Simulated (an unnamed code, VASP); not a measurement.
This is a calculation of Pb for the unnamed code.

The input input:

```
crystal:
  lattice:
    - [0.0, 3.4390000555, 3.4390000555]
    - [3.4390000555, 0.0, 3.4390000555]
    - [3.4390000555, 3.4390000555, 0.0]
  atoms:
    - { symbol: Pb, position: [0.25, 0.25, 0.25] }
    - { symbol: Pb, position: [0.0, 0.0, 0.0] }
hamiltonian:
  xc: hf
  pseudopotentials: { kind: paw }
kpoints:
  mp_grid: { grid: [4, 4, 4] }
scf:
  occupations: { method: fermi_dirac, width: 0.05 }
output:
  forces: true
  stress: true
  eigenvalues: true
relax:
  f_tol: 0.01
  max_steps: 40
  cell: { stress_tol: 0.05 }
```

Task: Set up the same calculation for VASP 6.6.1. Potentials there: VASP PAW PBE potentials, release 64 (Pb_d).

Result: As run (the cutoff follows the program's own potentials):

POSCAR

```
Pb
1.0
    0.0000000000      3.4390000555      3.4390000555
    3.4390000555      0.0000000000      3.4390000555
    3.4390000555      3.4390000555      0.0000000000
Pb
2
Direct
    0.2500000000      0.2500000000      0.2500000000
    0.0000000000      0.0000000000      0.0000000000
```

The input INCAR.step1:

```
SYSTEM = Pb
PREC     = Accurate       ! precision mode
ENCUT    = 600            ! plane-wave cutoff, eV
EDIFF    = 1E-5           ! SCF threshold, eV
ISMEAR   = -1             ! smearing method
SIGMA    = 0.05           ! smearing width, eV
LREAL    = .FALSE.        ! projectors in reciprocal space
LASPH    = .TRUE.         ! aspherical terms in the spheres
NELM     = 100            ! most SCF steps
ALGO     = Normal         ! electronic algorithm
LWAVE    = .TRUE.         ! write WAVECAR
LCHARG   = .FALSE.        ! write CHGCAR
GGA      = PE             ! functional
NBANDS   = 21             ! bands
```

Contents of INCAR.step2:

```
SYSTEM = Pb
PREC     = Accurate       ! precision mode
ENCUT    = 600            ! plane-wave cutoff, eV
EDIFF    = 1E-6           ! SCF threshold, eV
ISMEAR   = -1             ! smearing method
SIGMA    = 0.05           ! smearing width, eV
LREAL    = .FALSE.        ! projectors in reciprocal space
LASPH    = .TRUE.         ! aspherical terms in the spheres
NELM     = 100            ! most SCF steps
ALGO     = Normal         ! electronic algorithm
ISIF     = 3              ! what is computed and relaxed
LWAVE    = .FALSE.        ! write WAVECAR
LCHARG   = .FALSE.        ! write CHGCAR
GGA      = PE             ! functional
LHFCALC  = .TRUE.         ! exact exchange
AEXX     = 1.0            ! exact-exchange fraction
ALDAC    = 0.0          
AGGAC    = 0.0          
PRECFOCK = Normal       
IBRION   = 2              ! ionic algorithm
NSW      = 60             ! ionic steps
EDIFFG   = -0.01          ! ionic threshold
ISTART   = 1
```

The input KPOINTS:

```
regular mesh
0
G
  4 4 4
  0 0 0
```

Potentials or basis: VASP PAW PBE potentials, release 64 (Pb_d).

The run is started by

```sh
$ cat potpaw_PBE.64/Pb_d/POTCAR > POTCAR
$ cp INCAR.step1 INCAR
$ mpirun -np 1 vasp_std > vasp.out
$ cp INCAR.step2 INCAR
$ mpirun -np 1 vasp_std > vasp.out
```

Both were run:

|  | VASP | unnamed code | unnamed code less VASP |
| --- | --- | --- | --- |
| gap on the k mesh at the Fermi level, each at its own relaxed structure (eV) | none | none | - |
| relaxed volume (Å³/atom) | 42.25 | 42.54 | +0.290 |
| relaxed length of the cell vector where the two differ most in proportion (Å) | 4.925 | 4.937 | +0.0112 |

VASP's potentials were made for PBE, not for HF. A gap of «none» marks a metal or a gap that the smearing closes.

The k mesh is coarse, so the values compare programs but aren't converged. Spin-orbit coupling is off throughout. Noted on the unnamed code's run: the plane-wave basis is chosen anew once the cell has moved, so the energies of steps on either side of that aren't comparable.

Cost of the runs:

- unnamed code: 63 s of wall time on 1 NVIDIA H100 GPU, with 2 threads of an AMD EPYC 7R13 (Zen 3).

Each run was timed once on a shared host, so it is rough. The unnamed code's time covers its whole relaxation, of 4 steps. The unnamed code was a development build. These times show the scale of the cost.
